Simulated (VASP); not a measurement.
**CrCuO2: single point with r2SCAN**

The system is CrCuO2.

```
CELL_PARAMETERS angstrom
-4.40565 -2.54360 0.01689
1.49085 -2.58223 0.00000
1.45249 0.83860 5.70185
ATOMIC_POSITIONS crystal
Cr 0.50000 0.00000 0.50000
Cr 0.00000 0.50000 0.50000
Cu 0.00000 0.00000 0.00000
Cu 0.50000 0.50000 0.00000
O 0.10611 0.00000 0.32199
O 0.89389 0.00000 0.67801
O 0.60611 0.50000 0.32199
O 0.39389 0.50000 0.67801
```

```json
{
  "Program": "VASP 6.6.1",
  "Task": "single point",
  "Functional": "r2SCAN",
  "Potentials or basis": "VASP PAW PBE potentials, release 64 (Cr_pv, Cu, O)",
  "Cutoff": "660 eV",
  "k mesh": "6 × 8 × 4",
  "Occupations": "gaussian, width 0.05 eV",
  "Spin": "collinear spin, antiferromagnetic start",
  "Starting moments": "[2.65, -2.65, -0.05, 0.05, 0.0, 0.0, 0.0, 0.0] μB"
}
```

```json
{
  "Pressure": "0.8 GPa",
  "Largest force": "0.015 eV/Å",
  "Band gap on the k mesh": "1.49 eV",
  "Net moment": "0.00 μB per cell",
  "Site moments": "Cr +2.81, -2.81; Cu +0.01, -0.01; O +0.00, -0.00 μB",
  "Valence electrons inside the program's atomic spheres": "Cr 10.81; Cu 10.02; O 5.10"
}
```

Forces on the atoms (eV/Å):
```
Cr   0.000  0.000  0.000
Cr   0.000  0.000  0.000
Cu   0.000  0.000  0.000
Cu   0.000  0.000  0.000
O    0.001  0.001  0.014
O   -0.001 -0.001 -0.014
O    0.001  0.001  0.014
O   -0.001 -0.001 -0.014
```

Stress tensor (GPa, compression positive):
```
 0.36 -0.01 -0.01
-0.01  0.37 -0.01
-0.01 -0.01  1.71
```

Levels at points of the mesh, in eV from the valence-band top:
Spin up:
```
           k point  band 31  band 32  band 33  band 34  band 35  band 36  band 37  band 38  band 39  band 40
(0.00, 0.00, 0.00)    -1.26    -1.21    -1.03    -0.87    -0.15     1.49     2.32     2.87     2.88     3.22
(0.50, 0.00, 0.00)    -1.42    -1.41    -0.99    -0.90    -0.47     1.49     2.08     2.43     2.82     3.48
(0.00, 0.50, 0.00)    -1.30    -0.91    -0.58    -0.40    -0.27     1.50     2.45     3.00     3.02     3.18
(0.50, 0.50, 0.00)    -1.14    -1.01    -0.91    -0.20    -0.17     1.49     2.25     2.73     3.34     3.44
(0.00, 0.00, 0.50)    -1.17    -0.85    -0.83    -0.77    -0.14     1.49     2.46     2.81     2.99     3.67
(0.50, 0.00, 0.50)    -1.35    -1.19    -1.07    -0.64    -0.50     1.50     2.41     2.45     3.01     3.28
(0.00, 0.50, 0.50)    -1.18    -0.84    -0.82    -0.43    -0.14     1.50     2.77     2.77     2.94     3.06
(0.50, 0.50, 0.50)    -1.21    -0.93    -0.88    -0.09     0.00     1.49     2.61     3.05     3.39     3.41
```
Spin down:
```
           k point  band 32  band 33  band 34  band 35  band 36  band 37  band 38  band 39
(0.00, 0.00, 0.00)    -1.21    -1.03    -0.87    -0.15     1.49     2.32     2.87     2.88
(0.50, 0.00, 0.00)    -1.41    -0.99    -0.90    -0.47     1.49     2.08     2.43     2.82
(0.00, 0.50, 0.00)    -0.91    -0.58    -0.40    -0.27     1.50     2.45     3.00     3.02
(0.50, 0.50, 0.00)    -1.01    -0.91    -0.20    -0.17     1.49     2.25     2.73     3.34
(0.00, 0.00, 0.50)    -0.85    -0.83    -0.77    -0.14     1.49     2.46     2.81     2.99
(0.50, 0.00, 0.50)    -1.19    -1.07    -0.64    -0.50     1.50     2.41     2.45     3.01
(0.00, 0.50, 0.50)    -0.84    -0.82    -0.43    -0.14     1.50     2.77     2.77     2.94
(0.50, 0.50, 0.50)    -0.93    -0.88    -0.09     0.00     1.49     2.61     3.05     3.39
```

Run time: 18 min on 4 MPI ranks on AMD EPYC 9R14 (Zen 4), with other jobs on the host, peak memory 0.73 GiB a rank.

Caveat: the PAW data sets were made with another functional, which shifts forces and pressure a little. r2SCAN opens gaps a little over a GGA but as a rule still falls short of measured ones.
